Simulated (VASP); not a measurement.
Here is a VASP 6.6.1 calculation.

Contents of INCAR:

```
SYSTEM = Se
PREC = Accurate ; ENCUT = 500
EDIFF = 1E-6 ; ISMEAR = 1
SIGMA = 0.05 ; LREAL = .FALSE.
LASPH = .TRUE. ; NELM = 120
ALGO = Normal ; ISIF = 2
LWAVE = .FALSE. ; LCHARG = .FALSE.
GGA = RP ; NBANDS = 9
GGA_COMPAT = .FALSE.
```

The input KPOINTS:

```
regular mesh
0
G
  19 19 19
  0 0 0
```

The input POSCAR:

```
Se
1.0
    3.0065784481     -0.0000000166     -0.0000000288
   -1.0021928003      2.8346293507     -0.0000000288
   -1.0021928003     -1.4173146337      2.4548610520
Se
1
Direct
    0.0000000000      0.0000000000      0.0000000000
```

Potentials or basis: VASP PAW PBE potentials, release 64 (Se).

Run with:

```bash
$ cat potpaw_PBE.64/Se/POTCAR > POTCAR
$ mpirun -np 1 vasp_std > vasp.out
```

Question: Estimate the pressure.

Answer: 0.0 GPa.

Question: Predict the band gap on the k mesh.

Answer: Zero (bands 3 and 4 overlap by 5.91 eV).

Caveat: the PAW data sets were made with another functional, which shifts forces and pressure a little.

Cost: the RPBE single point behind this took 62 s of wall time on one MPI rank of Intel Xeon 8259CL. The host was shared with other jobs.
